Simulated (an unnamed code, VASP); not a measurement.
## PtSe2 in VASP and in the unnamed code

File POSCAR:

```
PtSe2
1.0
    3.6771055952      0.0000000000      0.0000000000
   -1.8385527976      3.1844668578      0.0000000000
    0.0000000000      0.0000000000     18.6122962272
Se Pt
2 1
Direct
    0.3333333333      0.6666666667      0.4298233760
    0.6666666667      0.3333333333      0.5701766240
    0.0000000000      0.0000000000      0.5000000000
```

INCAR.step1

```
SYSTEM = PtSe2
PREC = Accurate ; ENCUT = 400
EDIFF = 1E-5 ; ISMEAR = 0
SIGMA = 0.03 ; LREAL = .False.
LASPH = .True. ; NELM = 120
ALGO = Normal ; ISIF = 2
LWAVE = .True. ; LCHARG = .False.
LDIPOL = .True. ; IDIPOL = 3
DIPOL = 0.5 0.5 0.500 ; GGA = PE
NBANDS = 18 ; GGA_COMPAT = .False.
NELMDL = -8
```

File INCAR.step2:

```
SYSTEM = PtSe2
PREC = Accurate ; ENCUT = 400
EDIFF = 1E-6 ; ISMEAR = 0
SIGMA = 0.03 ; LREAL = .False.
LASPH = .True. ; NELM = 120
ALGO = Normal ; ISIF = 2
LWAVE = .False. ; LCHARG = .False.
LDIPOL = .True. ; IDIPOL = 3
DIPOL = 0.5 0.5 0.500 ; GGA = PE
LHFCALC = .True. ; HFSCREEN = 0.2079
PRECFOCK = Normal ; ISTART = 1
NBANDS = 18 ; GGA_COMPAT = .False.
```

File KPOINTS:

```
Automatic mesh
0
Gamma
  6 6 1
  0 0 0
```

Input for the unnamed code:

```yaml
crystal:
  lattice:
    - [3.6771055952, 0.0, 0.0]
    - [-1.8385527976, 3.1844668578, 0.0]
    - [0.0, 0.0, 18.6122962272]
  atoms:
    - { symbol: Se, position: [0.3333333333, 0.6666666667, 0.429823376] }
    - { symbol: Pt, position: [0.0, 0.0, 0.5] }
    - { symbol: Se, position: [0.6666666667, 0.3333333333, 0.570176624] }
basis:
  ecutwfc: 420
kpoints:
  mp_grid: { grid: [6, 6, 1] }
hamiltonian:
  xc: hse06
  pseudopotentials: { kind: paw, paw: { folder: soft_1 } }
scf:
  occupations: { method: gaussian, width: 0.03 }
  n_extra_bands: 7
  max_iter: 160
output:
  eigenvalues: true
  write_density: true
  write_potential: true
  elf: true
  volumetric_format: npy
efield:
  axis: 3
  dipole_correction: true
```

Alike in both runs: task single point; functional HSE06; k mesh 6 × 6 × 1; occupations gaussian, width 0.03 eV; no spin polarisation.

|  | VASP | unnamed code |
| --- | --- | --- |
| version | VASP 6.6.1 | unnamed code |
| potentials or method | VASP PAW PBE potentials, release 64 (Se, Pt) | scalar-relativistic, plane waves, PAW |
| plane-wave cutoff (eV) | 400 | 420 |
| valence electrons in the cell | 22 | 50 |

```tsv
	VASP	unnamed code	unnamed code less VASP
gap on the k mesh at the Fermi level (eV)	2.25	2.26	+0.011
least direct gap on the mesh (eV)	2.42	2.43	+0.007
```

VASP's potentials hold 22 valence electrons a cell and the unnamed code's 50, so a difference there can come from the potentials and not from the codes. The unnamed code's warnings: xc potential rough in thin density.

Spin-orbit coupling is off throughout.

Cost of the runs:

- unnamed code: 29 s of wall time on 4 threads of an Intel Xeon Platinum 8375C (Ice Lake), started by `dft run input.yaml --threads 4 --pin off --max-ram 12288MiB --backend cpu --events-out ev --progress --plain --runs-dir out`.

Each time is that of a single run on a shared host, so it is rough. A run may also have computed things that aren't shown. The unnamed code was a development build.
